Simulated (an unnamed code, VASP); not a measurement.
## Two plane-wave programs on ZnC

```
Zn C
1.0
     0.00000    2.19840    2.19840
     2.19840    0.00000    2.19840
     2.19840    2.19840    0.00000
Zn C
1 1
Cartesian
  0.0000 0.0000 0.0000
  2.1984 2.1984 2.1984
```

Alike in both runs: task relaxation of cell and atoms; functional PBE; k mesh 22 × 22 × 22; occupations gaussian, width 0.1 eV; no spin polarisation.

```csv
,VASP,unnamed code
version,VASP 6.6.1,unnamed code
potentials or method,"VASP PAW PBE potentials, release 64 (Zn, C)","scalar-relativistic, plane waves, PAW"
plane-wave cutoff (eV),600,420
valence electrons in the cell,16,16
```

The unnamed code gave:

| Property | Result |
| --- | --- |
| gap on the k mesh at the Fermi level, each at its own relaxed structure (eV) | none |
| relaxed volume (Å³/atom) | 10.57 |
| relaxed length of the cell vector where the two differ most in proportion (Å) | 3.104 |

Task: Which values does VASP return?

Result: gap on the k mesh at the Fermi level, each at its own relaxed structure (eV): none; relaxed volume (Å³/atom): 10.62; relaxed length of the cell vector where the two differ most in proportion (Å): 3.109.

A gap of «none» marks a metal or a gap that the smearing closes.

Noted on VASP's run: the relaxation stopped at its first step, so nothing moved.

How long it took:

|  | VASP | unnamed code |
| --- | --- | --- |
| wall time | not given | 29 s |
| run on | 1 core | 1 thread |
| processor | Intel Xeon 6975P-C (Granite Rapids) | Intel Xeon Platinum 8259CL (Skylake/Cascade Lake) |
| launch command | `mpirun -np 1 vasp_std > vasp.out` | `dft run input.yaml --threads 1 --pin off --max-ram 2560MiB --backend cpu --events-out ev --progress --plain --runs-dir out` |

Each run was timed once on a host shared with other jobs, which can slow it. The unnamed code's time covers its whole relaxation, of 4 steps. The unnamed code was a development build.
